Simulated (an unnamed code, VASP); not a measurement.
Two plane-wave programs on Ni

```xyz
1
Lattice="-1.3636 1.3636 1.3636 1.3636 -1.3636 1.3636 1.3636 1.3636 -1.3636" Properties=species:S:1:pos:R:3 pbc="T T T"
Ni    0.0000    0.0000    0.0000
```

Alike in both runs: task single point; functional PBEsol; k mesh 22 × 22 × 22; occupations gaussian, width 0.1 eV; collinear spin.

|  | VASP | unnamed code |
| --- | --- | --- |
| version | VASP 6.6.1 | unnamed code |
| potentials or method | VASP PAW PBE potentials, release 64 (Ni) | scalar-relativistic, plane waves, PAW |
| plane-wave cutoff (eV) | 520 | 420 |
| valence electrons in the cell | 10 | 18 |

|  | VASP | unnamed code | unnamed code less VASP |
| --- | --- | --- | --- |
| gap on the k mesh at the Fermi level (eV) | none | none | - |
| pressure (GPa) | 7.3 | 7.3 | 0.00 |
| net moment per atom (μB) | 0.49 | 0.49 | +0.006 |
| size of the moment on the site where the two differ most (μB) | 0.49 | 0.52 | +0.027 |

VASP's potentials were made for PBE, not for PBEsol. Site moments also hang on the region over which each program counts them. A gap of «none» marks a metal or a gap that the smearing closes. With one functional, cell and mesh, what is left measures potentials, basis and numerics. VASP's potentials hold 10 valence electrons a cell and the unnamed code's 18, so a difference there can come from the potentials and not from the codes.

Run times:

|  | VASP | unnamed code |
| --- | --- | --- |
| wall time | not given | 21 s |
| run on | 1 core | 1 thread |
| processor | Intel Xeon 6975P-C (Granite Rapids) | Intel Xeon at 2.5 GHz (Skylake/Cascade Lake) |
| launch command | `mpirun -np 1 vasp_std > vasp.out` | `dft run input.yaml --threads 1 --pin off --max-ram 2560MiB --backend cpu --events-out ev --progress --plain --runs-dir out` |

Each time is that of a single run on a shared host, so it is rough. A run may also have computed things that aren't shown. The unnamed code was a development build. These times show the scale of the cost.
